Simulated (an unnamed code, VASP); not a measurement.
**CdS: VASP beside the unnamed code**

```
CELL_PARAMETERS angstrom
0.03274 2.91000 2.91000
2.94274 0.00000 2.94274
2.91000 2.91000 0.03274
ATOMIC_POSITIONS crystal
Cd 0.00000 0.00000 0.00000
S 0.75000 0.75000 0.75000
```

Change from the starting cell: strain +0.0225 x Voigt [0, 0, 0, 0, 1, 0], atoms carried along.

Alike in both runs: task single point; functional r2SCAN; k mesh 8 × 8 × 8; occupations gaussian, width 0.05 eV; no spin polarisation.

|  | VASP | unnamed code |
| --- | --- | --- |
| version | VASP 6.6.1 | unnamed code |
| potentials or method | VASP PAW PBE potentials, release 64 (Cd, S) | scalar-relativistic, plane waves, PAW |
| plane-wave cutoff (eV) | 520 | 500 |
| valence electrons in the cell | 18 | 26 |

The unnamed code gave:

```
gap on the k mesh at the Fermi level (eV)                     : 1.57
least direct gap on the mesh (eV)                             : 1.57
pressure (GPa)                                                : 2.0
traceless stress, the component that is largest in VASP (GPa) : -1.30
rms of the force components (eV/Å)                            : 0.096
```

**Question.** Which values does VASP return?

**Answer.** gap on the k mesh at the Fermi level (eV): 1.57; least direct gap on the mesh (eV): 1.57; pressure (GPa): 2.3; traceless stress, the component that is largest in VASP (GPa): -1.33; rms of the force components (eV/Å): 0.099.

VASP's potentials were made for PBE, not for r2SCAN. Atom by atom the forces differ by 0.003 eV/Å (rms over components). VASP's potentials hold 18 valence electrons a cell and the unnamed code's 26, so a difference there can come from the potentials and not from the codes.

Cost of the runs:

- unnamed code: 23 s of wall time on 1 thread of an Arm Neoverse V1, started by `dft run input.yaml --threads 1 --pin off --max-ram 2560MiB --backend cpu --events-out ev --progress --plain --runs-dir out`.

Each run was timed once on a host shared with other jobs, which can slow it. A run may also have computed things that aren't shown. The unnamed code was a development build. These times show the scale of the cost.
